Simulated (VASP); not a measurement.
Write the native input for VASP 6.6.1 that does the following.

```yaml
Task: single point
Functional: PBEsol
Potentials_or_basis: VASP PAW PBE potentials, release 64 (Rh_pv)
Cutoff: 500 eV
k_mesh: 16 × 16 × 3
Occupations: gaussian, width 0.15 eV
Spin: no spin polarisation
Dipole_correction: no
Further_INCAR_settings: ALGO = Normal; EDIFF = 1e-06; NBANDS = 70
```

The structure of Rh lies in POSCAR:

```
Rh
1.0
   -2.6755648902      0.0000000000      0.0000000000
   -1.3377824451     -2.3171071644      0.0000000000
   -2.2296374085     -1.2872817580     17.4550219417
Rh
8
Direct
   -0.3125000000      0.6875000000      0.5625000000
   -0.0347222222      0.9652777778      0.0625000000
   -0.0486111111     -0.0486111111      0.6875000000
    0.2291666667      0.2291666667      0.1875000000
   -0.4513888889     -0.4513888889      0.8125000000
   -0.1736111111     -0.1736111111      0.3125000000
    0.1458333333      0.1458333333      0.9375000000
    0.4236111111      0.4236111111      0.4375000000
```

This cell differs from its parent crystal: the part above a cut slid along it.

One way to write it, as run:

INCAR

```
PREC = Accurate ; ENCUT = 500
EDIFF = 1E-6 ; ISMEAR = 0
SIGMA = 0.15 ; LREAL = F
LASPH = T ; NELM = 120
ALGO = Normal ; ISIF = 2
LWAVE = F ; LCHARG = F
GGA = PS ; NBANDS = 70
GGA_COMPAT = F ; KPAR = 4
```

KPOINTS

```
Automatic mesh
0
Gamma
  16 16 3
```

Potentials or basis: VASP PAW PBE potentials, release 64 (Rh_pv).

Command:

```bash
$ cat potpaw_PBE.64/Rh_pv/POTCAR > POTCAR
$ mpirun -np 4 vasp_std > vasp.out
```

It gave:

```
Pressure               : 3.9 GPa
Largest force          : 3.319 eV/Å
Band gap on the k mesh : zero (bands 60 and 61 overlap by 2.05 eV)
```

Caveat: the cell differs from its parent crystal (the part above a cut slid along it); the stress differs along the axes, from 1 to 10 GPa; the PAW data sets were made with another functional, which shifts forces and pressure a little.

Run time: 9.8 min on 4 MPI ranks on AMD EPYC 7R13 Processor (Zen 3) (shared host), peak memory 0.93 GiB a rank.
